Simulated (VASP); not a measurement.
Set up this calculation in VASP 6.6.1, as the native input.

```
Task                   : single point
Functional             : PBE
Potentials or basis    : VASP PAW PBE potentials, release 64 (Nb_sv, P)
Cutoff                 : 500 eV
k mesh                 : 10 × 10 × 8
Occupations            : gaussian, width 0.05 eV
Spin                   : no spin polarisation
Dipole correction      : no
Further INCAR settings : ALGO = Normal; EDIFF = 1e-06; NBANDS = 26
```

The structure of NbP lies in POSCAR:

```
NbP
1.0
    3.3162886790      0.0000000000      0.0000000000
   -1.6581443395      2.8719902423      0.0000000000
    0.0000000000      0.0000000000      6.7163979592
Nb P
2 2
Direct
    0.0361850284      0.0000000000      0.0000000000
    0.0000000000      0.0000000000      0.5000000000
    0.3333333333      0.6666666667      0.2500000000
    0.6666666667      0.3333333333      0.7500000000
```

This cell differs from its parent crystal: atom 1 (Nb) moved 0.12 Å along x.

One way to write it, as run:

INCAR

```
ALGO = Normal ; EDIFF = 1E-6
ENCUT = 500 ; GGA = PE
GGA_COMPAT = False ; ISIF = 2
ISMEAR = 0 ; LASPH = True
LCHARG = False ; LREAL = False
LWAVE = False ; NBANDS = 26
NELM = 120 ; PREC = Accurate
SIGMA = 0.05
```

KPOINTS

```
k-points
0
Gamma
  10 10 8
```

Potentials or basis: VASP PAW PBE potentials, release 64 (Nb_sv, P).

Run with:

```sh
$ cat potpaw_PBE.64/Nb_sv/POTCAR potpaw_PBE.64/P/POTCAR > POTCAR
$ mpirun -np 1 vasp_std > vasp.out
```

It gave:

```
Pressure               : 0.1 GPa
Largest force          : 1.186 eV/Å
Band gap on the k mesh : zero (bands 18 and 19 overlap by 0.42 eV)
```

Caveat: the cell differs from its parent crystal (atom 1 (Nb) moved 0.12 Å along x); forces of over 1 eV/Å act on the atoms, so gaps and moduli don't describe the material at rest.

Run time: 7.9 min on 1 thread of Intel Xeon 8259CL, with other jobs on the host, peak memory 0.4 GiB.
